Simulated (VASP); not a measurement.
A run of VASP 6.6.1 is set up as follows.

Contents of INCAR:

```
SYSTEM = Fe
ALGO = Normal ; EDIFF = 1E-6
ENCUT = 600 ; GGA = PS
GGA_COMPAT = .False. ; ISIF = 2
ISMEAR = 0 ; LASPH = .True.
LCHARG = .False. ; LREAL = .False.
LWAVE = .False. ; NBANDS = 10
NELM = 120 ; PREC = Accurate
SIGMA = 0.1
```

The input KPOINTS:

```
k-points
0
Gamma
  10 10 10
  0 0 0
```

Contents of POSCAR:

```
Fe
1.0
   -1.3442634646      1.3442634646      1.3442634646
    1.3442634646     -1.3442634646      1.3442634646
    1.3442634646      1.3442634646     -1.3442634646
Fe
1
Direct
    0.0000000000      0.0000000000      0.0000000000
```

Potentials or basis: VASP PAW PBE potentials, release 64 (Fe).

Run with:

```bash
$ cat potpaw_PBE.64/Fe/POTCAR > POTCAR
$ mpirun -np 1 vasp_std > vasp.out
```

**Question.** What does it give for the band gap on the k mesh?

**Answer.** Zero (bands 4 and 5 overlap by 2.13 eV).

**Question.** What does it give for the pressure?

**Answer.** 12.0 GPa.

Caveat: the cell stands under pressure; the PAW data sets were made with another functional, which shifts forces and pressure a little; the run has no spin polarisation. Spin polarisation is off, so any magnetic state and its effect on volume and gap are missing.

Run time: the PBEsol single point behind this needed 6.6 s (wall time) on one MPI rank of Intel Xeon 8481C. The host was shared with other jobs.
